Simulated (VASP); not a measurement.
# LiSb3 (Pm-3m) in VASP: further runs

LiSb3 is run at these levels: PBE; tasks: single point, relaxation of cell and atoms.

Program: VASP 6.6.1. These are calculated values, not measurements. Logs are shortened: lines on timing, memory, paths and dates and some standing lists are left out, and cuts for length are marked.

## Step 1: The cell of the first run

The structure is cubic, space group Pm-3m (No. 221). The conventional cell has a = 5.033 Å, b = 5.033 Å, c = 5.033 Å, α = 90.00°, β = 90.00°, γ = 90.00°. Within 3.3 Å of Li (site symmetry m-3m) lie 6 Sb at 2.52 Å. Sb (site symmetry 4/mmm) has 2 Li at 2.52 Å within 3.3 Å.

## Step 2: Single point, PBE

Contents of INCAR:

```
SYSTEM = LiSb3
PREC = Accurate
ENCUT = 750
EDIFF = 1E-6
ISMEAR = -1
SIGMA = 0.01
LREAL = .FALSE.
LASPH = .TRUE.
NELM = 120
ALGO = Normal
ISIF = 2
LWAVE = .FALSE.
LCHARG = .TRUE.
GGA = PE
LELF = .TRUE.
LVHAR = .TRUE.
NBANDS = 17
GGA_COMPAT = .FALSE.
```

Contents of KPOINTS:

```
Automatic mesh
0
G
  3 3 3
  0 0 0
```

Contents of POSCAR:

```
LiSb3
1.0
    5.0327340529      0.0000000000      0.0000000000
    0.0000000000      5.0327340529      0.0000000000
    0.0000000000      0.0000000000      5.0327340529
Li Sb
1 3
Direct
    0.0000000000      0.0000000000      0.0000000000
    0.5000000000      0.0000000000      0.0000000000
    0.0000000000      0.0000000000      0.5000000000
    0.0000000000      0.5000000000      0.0000000000
```

Potentials or basis: VASP PAW PBE potentials, release 64 (Li_sv, Sb).

Run with:

```sh
$ cat potpaw_PBE.64/Li_sv/POTCAR potpaw_PBE.64/Sb/POTCAR > POTCAR
$ mpirun -np 1 vasp_std > vasp.out
```

OUTCAR:

```text
SYSTEM = LiSb3
   PREC = Accurate
   ENCUT = 750
   EDIFF = 1E-6
   ISMEAR = -1
   LREAL = .FALSE.
   LASPH = .TRUE.
   NELM = 120
   ISIF = 2
   GGA = PE

 ion  position               nearest neighbor table
   1  0.000  0.000  0.000-   2 2.52   3 2.52   4 2.52   3 2.52   4 2.52   2 2.52
   2  0.500  0.000  0.000-   1 2.52   1 2.52   4 3.56   3 3.56   4 3.56   3 3.56   3 3.56   4 3.56
                             3 3.56   4 3.56
   3  0.000  0.000  0.500-   1 2.52   1 2.52   4 3.56   2 3.56   2 3.56   4 3.56   4 3.56   4 3.56
                             2 3.56   2 3.56
   4  0.000  0.500  0.000-   1 2.52   1 2.52   3 3.56   3 3.56   2 3.56   2 3.56   3 3.56   3 3.56
                             2 3.56   2 3.56

  LATTYP: Found a simple cubic cell.
 ALAT       =     5.0327340529

  Lattice vectors:

 A1 = (   5.0327340529,   0.0000000000,   0.0000000000)
 A2 = (   0.0000000000,   5.0327340529,   0.0000000000)
 A3 = (   0.0000000000,   0.0000000000,   5.0327340529)

Analysis of symmetry for initial positions (statically):
=====================================================================
 Subroutine PRICEL returns:
 Original cell was already a primitive cell.

 Routine SETGRP: Setting up the symmetry group for a
 simple cubic supercell.

 Subroutine GETGRP returns: Found 48 space group operations
 (whereof 48 operations were pure point group operations)
 out of a pool of 48 trial point group operations.

The static configuration has the point symmetry O_h .

Analysis of symmetry for dynamics (positions and initial velocities):
=====================================================================
 Subroutine PRICEL returns:
 Original cell was already a primitive cell.

 Routine SETGRP: Setting up the symmetry group for a
 simple cubic supercell.

 Subroutine GETGRP returns: Found 48 space group operations
 (whereof 48 operations were pure point group operations)
 out of a pool of 48 trial point group operations.

The dynamic configuration has the point symmetry O_h .

 Subroutine INISYM returns: Found 48 space group operations
 (whereof 48 operations are pure point group operations),
 and found     1 'primitive' translations

----------------------------------------------------------------------------------------

                                     Primitive cell

  volume of cell :     127.4712

  direct lattice vectors                    reciprocal lattice vectors
     5.032734053  0.000000000  0.000000000     0.198699154  0.000000000  0.000000000
     0.000000000  5.032734053  0.000000000     0.000000000  0.198699154  0.000000000
     0.000000000  0.000000000  5.032734053     0.000000000  0.000000000  0.198699154

  length of vectors
     5.032734053  5.032734053  5.032734053     0.198699154  0.198699154  0.198699154

  position of ions in fractional coordinates (direct lattice)
     0.000000000  0.000000000  0.000000000
     0.500000000  0.000000000  0.000000000
     0.000000000  0.000000000  0.500000000
     0.000000000  0.500000000  0.000000000

  ion indices of the primitive-cell ions
   primitive index   ion index
                 1           1
                 2           2
                 3           3
                 4           4

----------------------------------------------------------------------------------------

 KPOINTS: Automatic mesh

Automatic generation of k-mesh.
 Grid dimensions read from file:
 generate k-points for:    3    3    3

 Generating k-lattice:

  Cartesian coordinates                     Fractional coordinates (reciprocal lattice)
     0.066233051  0.000000000  0.000000000     0.333333333  0.000000000  0.000000000
     0.000000000  0.066233051  0.000000000     0.000000000  0.333333333  0.000000000
     0.000000000  0.000000000  0.066233051     0.000000000  0.000000000  0.333333333

  Length of vectors
     0.066233051  0.066233051  0.066233051

  Shift w.r.t. Gamma in fractional coordinates (k-lattice)
     0.000000000  0.000000000  0.000000000

 Subroutine IBZKPT returns following result:
 ===========================================

 Found      4 irreducible k-points:

 Following reciprocal coordinates:
            Coordinates               Weight
  0.000000  0.000000  0.000000      1.000000
  0.333333  0.000000  0.000000      6.000000
  0.333333  0.333333  0.000000     12.000000
  0.333333  0.333333  0.333333      8.000000
   k-points           NKPTS =      4   k-points in BZ     NKDIM =      4   number of bands    NBANDS=     17
   number of dos      NEDOS =    301   number of ions     NIONS =      4
   total plane-waves  NPLWV = 110592
   dimension x,y,z NGX =    48 NGY =   48 NGZ =   48
   dimension x,y,z NGXF=    96 NGYF=   96 NGZF=   96
   ions per type =               1   3
   NGX,Y,Z   is equivalent  to a cutoff of  15.86, 15.86, 15.86 a.u.
   NGXF,Y,Z  is equivalent  to a cutoff of  31.71, 31.71, 31.71 a.u.
 SYSTEM =  LiSb3
   PREC   = accura    normal or accurate (medium, high low for compatibility)
   ISTART =      0    job   : 0-new  1-cont  2-samecut
   ICHARG =      2    charge: 1-file 2-atom 10-const
   ISPIN  =      1    spin polarized calculation?
   LNONCOLLINEAR =      F non collinear calculations
   LSORBIT =      F    spin-orbit coupling
   LASPH  =      T    aspherical Exc in radial PAW
   ENCUT  =  750.0 eV  55.12 Ry    7.42 a.u.  11.24 11.24 11.24*2*pi/ulx,y,z
   NELM   =    120;   NELMIN=  2; NELMDL= -5     # of ELM steps
   EDIFF  = 0.1E-05   stopping-criterion for ELM
   LREAL  =      F    real-space projection
   EDIFFG = 0.1E-04   stopping-criterion for IOM
   NSW    =      0    number of steps for IOM
   IBRION =     -1    ionic relax: 0-MD 1-quasi-New 2-CG
   NFREE  =      0    steps in history (QN), initial steepest desc. (CG)
   ISIF   =      2    stress and relaxation
   ISYM   =      2    0-nonsym 1-usesym 2-fastsym
   POTIM  = 0.5000    time-step for ionic-motion
   TEBEG  =    0.0;   TEEND  =   0.0 temperature during run
   PSTRESS=    0.0 pullay stress
   NELECT =      18.0000    total number of electrons
   NUPDOWN=      -1.0000    fix difference up-down
   EMIN   =  10.00;   EMAX   =-10.00  energy-range for DOS
   EFERMI =   0.00;   METHOD = LEGACY
   ISMEAR =    -1;   SIGMA  =   0.01  broadening in eV -4-tet -1-fermi 0-gaus
   EFERMI_NEDOS =   21; number of points for ismear=-14 and -15
   IALGO  =     38    algorithm
   IMIX   =      4    mixing-type and parameters
     AMIX     =   0.40;   BMIX     =  1.00
     AMIX_MAG =   1.60;   BMIX_MAG =  1.00
  volume/ion in A,a.u.               =      31.87       215.05
  Fermi-wavevector in a.u.,A,eV,Ry     =   0.852501  1.610994  9.888148  0.726758
  Thomas-Fermi vector in A             =   1.968799
   LORBIT       =      0    0 simple, 1 ext, 2 COOP (PROOUT), +10 PAW based schemes
   GGA     = PE    functional components
   LHFCALC =     F    Hartree Fock is set to
   AEXX    =    0.0000 exact exchange contribution
   IVDW    =     0    specifies the selected vdW correction
   LEPSILON=     F    determine dielectric tensor
   LRPA    =     F    only Hartree local field effects (RPA)
 non-spin polarized calculation
  energy-cutoff  :      750.00
  volume of cell :      127.47
 maximum number of plane-waves:      6031
 NGX is ok and might be reduce to    48

 number of electron      18.0000001 magnetization

 Free energy of the ion-electron system (eV)
  ---------------------------------------------------
  ext. energy  EPLUGINS =         0.00000000
  ---------------------------------------------------
  free energy    TOTEN  =       -11.91173890 eV

  energy without entropy =      -11.90475191  energy(sigma->0) =      -11.90824540

 E-fermi :   4.3260     XC(G=0):  -8.3026

 val. band max:        4.1860639195   @ k =   0.3333   0.0000   0.0000
 cond. band min:       4.3351156793   @ k =   0.3333   0.3333   0.0000
 fundamental gap:      0.1490517598
 Fermi energy:         4.3260384631

 k-point     1 :       0.0000    0.0000    0.0000
  band No.  band energies     occupation
      1     -42.2957      2.00000
      2      -6.7253      2.00000
      3      -3.3550      2.00000
      4      -3.3550      2.00000
      5       0.4083      2.00000
      6       0.4083      2.00000
      7       0.4083      2.00000
      8       5.0194      0.00000
      9       5.0194      0.00000
     10       5.0194      0.00000
     11       6.1395      0.00000
     12       6.1395      0.00000
     13       6.1395      0.00000
     14       6.9543      0.00000
     15       9.6433      0.00000
     16       9.6433      0.00000
     17       9.6433      0.00000

 k-point     2 :       0.3333    0.0000    0.0000
  band No.  band energies     occupation
      1     -42.2959      2.00000
      2      -6.2696      2.00000
      3      -4.5939      2.00000
      4      -3.2852      2.00000
      5       0.8239      2.00000
      6       0.8239      2.00000
      7       2.1972      2.00000
      8       3.9176      2.00000
      9       3.9176      2.00000
     10       4.1861      2.00000
     11       4.6474      0.00000
     12       5.7940      0.00000
     13       5.7940      0.00000
     14       8.0692      0.00000
     15       9.9705      0.00000
     16      10.3487      0.00000
     17      12.0095      0.00000

 k-point     3 :       0.3333    0.3333    0.0000
  band No.  band energies     occupation
      1     -42.2962      2.00000
      2      -5.8235      2.00000
      3      -4.6336      2.00000
      4      -4.1161      2.00000
      5       1.1173      2.00000
      6       1.2914      2.00000
      7       1.8408      2.00000
      8       3.4293      2.00000
      9       3.9144      2.00000
     10       4.3351      0.57493
     11       4.3564      0.09173
     12       5.2416      0.00000
     13       6.7556      0.00000
     14       8.8803      0.00000
     15      10.4501      0.00000
     16      10.7238      0.00000
     17      11.2939      0.00000

 k-point     4 :       0.3333    0.3333    0.3333
  band No.  band energies     occupation
      1     -42.2964      2.00000
      2      -5.4345      2.00000
      3      -4.5026      2.00000
      4      -4.5026      2.00000
      5      -0.2650      2.00000
      6       1.7357      2.00000
      7       1.7357      2.00000
      8       1.8539      2.00000
      9       4.5368      0.00000
     10       4.5368      0.00000
     11       6.6846      0.00000
     12       6.8829      0.00000
     13       6.8829      0.00000
     14       8.0860      0.00000
     15       9.6340      0.00000
     16      11.4652      0.00000
     17      11.6284      0.00000

------------------------ aborting loop because EDIFF is reached ----------------------------------------

  FORCE on cell =-STRESS in cart. coord.  units (eV):
  Direction    XX          YY          ZZ          XY          YZ          ZX
  --------------------------------------------------------------------------------------
  -------------------------------------------------------------------------------------
  Total       -0.0776254     -0.0776254     -0.0776254     -0.0000000      0.0000000     -0.0000000
  in kB       -0.9756691     -0.9756691     -0.9756691     -0.0000000      0.0000000     -0.0000000
  external PRESSURE =      -0.9756691 kB  Pullay stress =       0.0000000 kB

 VOLUME and BASIS-vectors are now :
 -----------------------------------------------------------------------------
  energy-cutoff  :      750.00
  volume of cell :      127.47
      direct lattice vectors                 reciprocal lattice vectors
     5.032734053  0.000000000  0.000000000     0.198699154  0.000000000  0.000000000
     0.000000000  5.032734053  0.000000000     0.000000000  0.198699154  0.000000000
     0.000000000  0.000000000  5.032734053     0.000000000  0.000000000  0.198699154

 POSITION                                       TOTAL-FORCE (eV/Angst)
 -----------------------------------------------------------------------------------
      0.00000      0.00000      0.00000         0.000000      0.000000      0.000000
      2.51637      0.00000      0.00000         0.000000      0.000000      0.000000
      0.00000      0.00000      2.51637         0.000000      0.000000      0.000000
      0.00000      2.51637      0.00000         0.000000      0.000000      0.000000
 -----------------------------------------------------------------------------------
    total drift:                               -0.000000     -0.000000      0.000000

  FREE ENERGIE OF THE ION-ELECTRON SYSTEM (eV)
  ---------------------------------------------------
  free  energy   TOTEN  =       -11.9117388968 eV

  energy  without entropy=      -11.9047519079  energy(sigma->0) =      -11.90824540
```

It took 61 s on 1 thread of Intel Xeon 8481C, shared host; peak memory 0.3 GiB.

Results:

| Property | Result |
| --- | --- |
| Free energy | -11.9117 eV |
| Pressure | -0.1 GPa |
| Band gap on the k mesh | zero (bands 9 and 10 overlap by 0.83 eV) |

Caveat: the k points lie up to 0.42 Å⁻¹ apart, too coarse for converged energies and pressures of a metal; spin-orbit coupling is left out, which moves the levels of the heavy elements.

(Part 1 of 2 ends here.)

The gap in the log of VASP goes by the Fermi energy; the results here count the filled bands.